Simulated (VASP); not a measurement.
**TaBe: relaxation of cell and atoms with PBE**

Crystal: TaBe.

```
Ta Be
1.0
     2.92059    0.00000    0.00000
     0.00000    2.92059    0.00000
     0.00000    0.00000    2.92059
Ta Be
1 1
Direct
  0.00000 0.00000 0.00000
  0.50000 0.50000 0.50000
```

- Program: VASP 6.6.1
- Task: relaxation of cell and atoms
- Functional: PBE
- Potentials or basis: VASP PAW PBE potentials, release 64 (Ta_pv, Be)
- Cutoff: 600 eV
- k mesh: 6 × 6 × 6
- Occupations: gaussian, width 0.1 eV
- Spin: no spin polarisation
- Dipole correction: no
- Further INCAR settings: ALGO = Fast; EDIFF = 1e-06; IBRION = 2; EDIFFG = -0.04; NSW = 90; ISIF = 3

```
Relaxed volume                        : 13.49 Å³/atom
Relaxed cell                          : a = 2.999 Å, b = 2.999 Å, c = 2.999 Å, α = 90.00°, β = 90.00°, γ = 90.00°
Space group after relaxing (to 0.1 Å) : Pm-3m (No. 221)
Energy gained by relaxing             : 46.4 meV/atom
Ionic steps                           : 3
Pressure after relaxing               : -0.3 GPa
Band gap on the k mesh                : zero (an odd number of electrons rules out a gap without spin polarisation)
```

The path:
| step | energy change (eV) | largest force (eV/Å) | pressure (GPa) | volume (Å³) |
| --- | --- | --- | --- | --- |
| 1 | 0.0000 | 0.0000 | 15.72 | 24.91 |
| 2 | 0.0287 | 0.0000 | -13.60 | 29.58 |
| 3 | -0.0928 | 0.0000 | -0.26 | 26.97 |

Final structure:
```
CELL_PARAMETERS angstrom
2.99889 0.00000 0.00000
0.00000 2.99889 0.00000
0.00000 0.00000 2.99889
ATOMIC_POSITIONS crystal
Ta 0.00000 0.00000 0.00000
Be 0.50000 0.50000 0.50000
```

Levels at points of the mesh, in eV from the Fermi level:
```
           k point  band 3  band 4  band 5  band 6  band 7  band 8  band 9  band 10
(0.00, 0.00, 0.00)  -34.02   -9.11   -2.46   -2.46    3.94    4.98    4.99     4.99
(0.50, 0.00, 0.00)  -33.97   -6.05   -3.79   -1.49    0.08    0.08    4.33     6.09
(0.50, 0.50, 0.00)  -33.92   -5.10   -2.10   -0.97   -0.97    1.62    1.62     7.39
(0.50, 0.50, 0.50)  -34.42   -4.22   -4.22   -4.22    3.01    6.44    6.47     6.47
```

Run time: 43 s on 1 thread of Oxide Virtual Turin-like Processor, with other jobs on the host, peak memory 0.11 GiB.

Caveat: spin-orbit coupling is left out, which moves the levels of the heavy elements.
